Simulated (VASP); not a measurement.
Here is a VASP 6.6.1 calculation.

Contents of INCAR:

```
PREC     = Accurate       # precision mode
ENCUT    = 520            # plane-wave cutoff, eV
EDIFF    = 1E-6           # SCF threshold, eV
ISMEAR   = -1             # smearing method
SIGMA    = 0.01           # smearing width, eV
LREAL    = False          # projectors in reciprocal space
LASPH    = True           # aspherical terms in the spheres
NELM     = 120            # most SCF steps
ALGO     = Normal         # electronic algorithm
ISIF     = 2              # what is computed and relaxed
LWAVE    = False          # write WAVECAR
LCHARG   = False          # write CHGCAR
GGA      = CA             # functional
NELECT   = 168.0        
NBANDS   = 102            # bands
GGA_COMPAT= False
```

KPOINTS

```
Automatic mesh
0
Gamma
  1 1 1
  0.25 0.25 0.25
```

File POSCAR:

```
Hf8O15
1.0
    0.0000000000      5.0697034800      5.1017273300
    5.2943205200      0.0000000000      5.1017273300
    5.2943205200      5.0697034800      0.0000000000
Hf O
8 15
Direct
    0.2376700200      0.0076193400      0.0278570500
    0.7620101600      0.5027455800      0.5229062600
    0.2525972100      0.4748374700      1.0205183500
    0.7740464400      0.9731706900      0.4980576800
    0.2299248600      0.0113362100      0.5191513600
    0.7204651800      0.5260543800      0.0145345300
    0.2441824100      0.4946700200      0.4645735600
    0.7482585700      0.9916179100      0.9772681400
    0.0508431500      0.3446336900      0.0149436900
    0.5430181500      0.8215665300      0.5317946700
    0.9006524800      0.9867673500      0.1561368800
    0.1100705500      0.3838514300      0.3599741500
    0.6085703100      0.8787109600      0.8536315700
    0.3387210500      0.6473335600      0.1189293600
    0.8434950200      0.1487638500      0.6161128400
    0.1374636200      0.8449129200      0.4139133600
    0.5958309600      0.3803675500      0.8729888200
    0.3947387800      0.0913642900      0.1479293200
    0.8983499400      0.5845163100      0.6488359500
    0.2339469300      0.1616582000      0.7029653800
    0.7334527300      0.6549651300      0.2032296000
    0.0983175000      0.7797519000      0.8288343500
    0.5818211500      0.3036478900      0.3567630500
```

Potentials or basis: VASP PAW LDA potentials, release 64 (Hf_pv, O).

The run is started by

```console
$ cat potpaw_LDA.64/Hf_pv/POTCAR potpaw_LDA.64/O/POTCAR > POTCAR
$ mpirun -np 1 vasp_std > vasp.out
```

(1) Estimate the largest force.

Answers

(1) 0.734 eV/Å.

Caveat: the cell carries a net charge on a neutralising background, which shifts energy and pressure.

Cost: the LDA single point behind this (23 atoms in its input) took 4.6 min (wall time) on one MPI rank of Intel Xeon 8481C. The host was shared with other jobs.
